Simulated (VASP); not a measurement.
A run of VASP 6.6.1 is set up as follows.

INCAR

```
PREC     = Accurate       # precision mode
ENCUT    = 520            # plane-wave cutoff, eV
EDIFF    = 1E-6           # SCF threshold, eV
ISMEAR   = -1             # smearing method
SIGMA    = 0.05           # smearing width, eV
LREAL    = False          # projectors in reciprocal space
LASPH    = True           # aspherical terms in the spheres
NELM     = 60             # most SCF steps
ALGO     = Normal         # electronic algorithm
ISIF     = 2              # what is computed and relaxed
LWAVE    = False          # write WAVECAR
LCHARG   = False          # write CHGCAR
GGA      = PE             # functional
NBANDS   = 35             # bands
```

Contents of KPOINTS:

```
Automatic mesh
0
Gamma
  10 10 3
```

Contents of POSCAR:

```
WS2
1.0
    3.1586570750      0.0000000000      0.0000000000
   -1.5793285375      2.7354772688      0.0000000000
    0.0000000000      0.0000000000     12.4161048547
W S
2 4
Direct
    0.6666666667      0.3333333333      0.7500000000
    0.3333333333      0.6666666667      0.2500000000
    0.6666666667      0.3333333333      0.3750000000
    0.3333333333      0.6666666667      0.8750000000
    0.6666666667      0.3333333333      0.1250000000
    0.3333333333      0.6666666667      0.6250000000
```

Potentials or basis: VASP PAW PBE potentials, release 64 (W_sv, S).

The run is started by

```console
$ cat potpaw_PBE.64/W_sv/POTCAR potpaw_PBE.64/S/POTCAR > POTCAR
$ mpirun -np 1 vasp_std > vasp.out
```

Estimate the pressure.

5.7 GPa.

Estimate the largest force.

0.497 eV/Å.

Stress tensor (GPa, compression positive):
```
4.97 0.00 0.00
0.00 4.97 0.00
0.00 0.00 7.15
```

Caveat: the cell stands under pressure; this functional lacks dispersion, which binds layers or chains, so the pressure and a relaxed spacing across them are unreliable.

Run time: the PBE single point behind this (6 atoms in its input) took 83 s (wall time) on one MPI rank of Intel Xeon Platinum 8259CL (Skylake/Cascade Lake). The host was shared, so the time is rough.
